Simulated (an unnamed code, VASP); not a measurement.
**BeS in VASP and in the unnamed code**

```xyz
2
Lattice="0.0000 2.4502 2.4502 2.4502 0.0000 2.4502 2.4502 2.4502 0.0000" Properties=species:S:1:pos:R:3 pbc="T T T"
Be    0.0000    0.0000    0.0000
S     1.2251    1.2251    1.2251
```

Alike in both runs: task relaxation of the atoms; functional r2SCAN; k mesh 10 × 10 × 10; occupations fermi-dirac, width 0.02 eV; no spin polarisation.

|  | VASP | unnamed code |
| --- | --- | --- |
| version | VASP 6.6.1 | unnamed code |
| potentials or method | VASP PAW PBE potentials, release 64 (Be, S) | PAW plane waves |
| plane-wave cutoff (eV) | 520 | 500 |
| valence electrons in the cell | 8 | 8 |

VASP gave:

| Property | Result |
| --- | --- |
| gap on the k mesh at the Fermi level, each at its own relaxed structure (eV) | 3.64 |

Which values does the unnamed code return?

gap on the k mesh at the Fermi level, each at its own relaxed structure (eV): 3.63.

VASP's potentials were made for PBE, not for r2SCAN. The unnamed code's warnings: stress scf threshold loose.

Noted on VASP's run: the relaxation stopped at its first step, so nothing moved.

Time and hardware:

- unnamed code: 3.4 s of wall time on 2 threads of an Intel Xeon Platinum 8375C (Ice Lake), started by `dft run input.yaml --threads 2 --pin off --max-ram 5632MiB --backend cpu --events-out ev --progress --plain --runs-dir out`.

Each time is that of a single run on a shared host, so it is rough. The unnamed code's time covers its whole relaxation. The unnamed code was a development build.
